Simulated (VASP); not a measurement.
# Al32SbN31 (a cell with a defect): single point with PBEsol

The system is Al32SbN31 (a cell with a defect).

```
Al N Sb
1.0
     8.75544    0.00000    0.00000
     0.00000    8.75544    0.00000
     0.00000    0.00000    8.75544
Al N Sb
32 31 1
Direct
  0.99997 0.00024 0.00047
  0.00521 0.00556 0.49838
  0.00515 0.49821 0.00566
  0.99997 0.49984 0.50004
  0.49785 0.00549 0.00564
  0.49950 0.00034 0.50005
  0.49952 0.49986 0.00052
  0.46995 0.47029 0.47047
  0.24905 0.24939 0.00056
  0.24391 0.24425 0.49845
  0.24380 0.75140 0.00569
  0.24911 0.74990 0.50008
  0.75114 0.24414 0.00573
  0.74956 0.24942 0.50009
  0.74948 0.74980 0.00047
  0.77906 0.77941 0.47038
  0.24904 0.00034 0.24955
  0.24379 0.00556 0.75159
  0.24388 0.49828 0.24441
  0.24908 0.49982 0.75007
  0.75111 0.00564 0.24430
  0.74944 0.00021 0.74999
  0.74953 0.49982 0.24964
  0.77893 0.47029 0.77944
  0.00006 0.24942 0.24955
  0.00525 0.24409 0.75163
  0.00528 0.75139 0.24429
  0.99988 0.74977 0.74996
  0.49788 0.24417 0.24434
  0.49954 0.24946 0.75014
  0.49954 0.74990 0.24963
  0.46993 0.77923 0.77951
  0.12468 0.12502 0.12519
  0.12471 0.12504 0.62521
  0.12467 0.62508 0.12511
  0.12469 0.62501 0.62518
  0.62473 0.12501 0.12504
  0.62466 0.12503 0.62520
  0.62469 0.62502 0.12522
  0.37343 0.37378 0.12482
  0.36439 0.36475 0.62496
  0.37341 0.87634 0.12561
  0.36427 0.88548 0.62554
  0.87604 0.37376 0.12563
  0.88521 0.36458 0.62555
  0.87591 0.87622 0.12467
  0.88501 0.88537 0.62491
  0.37346 0.12459 0.37395
  0.37338 0.12554 0.87648
  0.36434 0.62485 0.36485
  0.36432 0.62529 0.88566
  0.87601 0.12555 0.37390
  0.87590 0.12443 0.87637
  0.88521 0.62531 0.36473
  0.88497 0.62482 0.88547
  0.12434 0.37381 0.37394
  0.12516 0.37375 0.87648
  0.12515 0.87632 0.37392
  0.12414 0.87622 0.87635
  0.62448 0.36463 0.36481
  0.62501 0.36467 0.88567
  0.62501 0.88559 0.36475
  0.62447 0.88528 0.88545
  0.62460 0.62491 0.62492
```

```json
{
 "Program": "VASP 6.6.1",
 "Task": "single point",
 "Functional": "PBEsol",
 "Potentials or basis": "VASP PAW PBE potentials, release 64 (Al, N, Sb)",
 "Cutoff": "520 eV",
 "k mesh": "1 × 1 × 1",
 "Occupations": "fermi-dirac, width 0.05 eV",
 "Spin": "no spin polarisation",
 "Dipole correction": "no",
 "Further INCAR settings": "LREAL = Auto; ALGO = Normal; EDIFF = 1e-06; NBANDS = 166"
}
```

```json
{
 "Pressure": "7.4 GPa",
 "Largest force": "0.091 eV/Å",
 "Band gap on the k mesh": "1.01 eV"
}
```

Forces in eV/Å, atoms in the order of the input:
```
Al   0.036  0.040  0.033
Al   0.057  0.056  0.034
Al   0.061  0.042  0.054
Al   0.051  0.020  0.014
Al   0.043  0.058  0.053
Al   0.019  0.045  0.017
Al   0.020  0.017  0.051
Al   0.037  0.030  0.019
Al   0.004  0.008  0.035
Al  -0.015 -0.021  0.032
Al  -0.011  0.048  0.049
Al  -0.012  0.027  0.011
Al   0.042 -0.009  0.043
Al   0.029 -0.006  0.010
Al   0.030  0.031  0.040
Al   0.015  0.011  0.032
Al   0.008  0.038  0.007
Al  -0.011  0.052  0.043
Al  -0.019  0.041 -0.027
Al  -0.008  0.022  0.025
Al   0.041  0.048 -0.018
Al   0.034  0.044  0.023
Al   0.033  0.020 -0.014
Al   0.024  0.036  0.019
Al   0.037  0.008  0.011
Al   0.049 -0.010  0.040
Al   0.045  0.048 -0.012
Al   0.044  0.035  0.024
Al   0.043 -0.016 -0.014
Al   0.014 -0.006  0.014
Al   0.016  0.031 -0.012
Al   0.044  0.021  0.009
N   -0.024 -0.026 -0.025
N   -0.023 -0.025 -0.045
N   -0.019 -0.056 -0.019
N   -0.017 -0.024 -0.017
N   -0.050 -0.023 -0.009
N   -0.021 -0.015 -0.016
N   -0.023 -0.024 -0.015
N   -0.017 -0.015 -0.008
N   -0.023 -0.030 -0.027
N   -0.017 -0.039 -0.035
N    0.002 -0.042 -0.033
N   -0.041 -0.017 -0.033
N   -0.048  0.000 -0.034
N   -0.023 -0.022  0.015
N   -0.024 -0.027 -0.041
N   -0.022 -0.003 -0.016
N   -0.014 -0.044 -0.031
N   -0.021 -0.037 -0.018
N   -0.008 -0.033 -0.040
N   -0.034 -0.039 -0.013
N   -0.023  0.014 -0.018
N   -0.045 -0.031  0.005
N   -0.028 -0.053 -0.022
N   -0.012 -0.020 -0.014
N   -0.039 -0.019 -0.029
N   -0.036 -0.035 -0.015
N    0.012 -0.026 -0.019
N   -0.041 -0.024 -0.014
N   -0.029 -0.005 -0.038
N   -0.032 -0.044  0.002
N   -0.055 -0.027 -0.019
Sb  -0.004  0.003 -0.003
```

Stress tensor (GPa, compression positive):
```
 7.41 -0.10 -0.13
-0.10  7.41 -0.13
-0.13 -0.13  7.41
```

Levels at points of the mesh, in eV from the valence-band top:
```
           k point  band 125  band 126  band 127  band 128  band 129  band 130  band 131  band 132
(0.00, 0.00, 0.00)     -1.78     -0.01     -0.01      0.00      1.01      1.60      1.60      2.62
```

Run time: 4.3 min on 1 thread of Intel(R) Xeon(R) Platinum 8259CL CPU @ 2.50GHz (Skylake/Cascade Lake) (shared host), peak memory 0.68 GiB.

Caveat: the k points lie up to 0.72 Å⁻¹ apart; the PAW data sets were made with another functional, which shifts forces and pressure a little; spin-orbit coupling is left out, which moves the levels of the heavy elements.
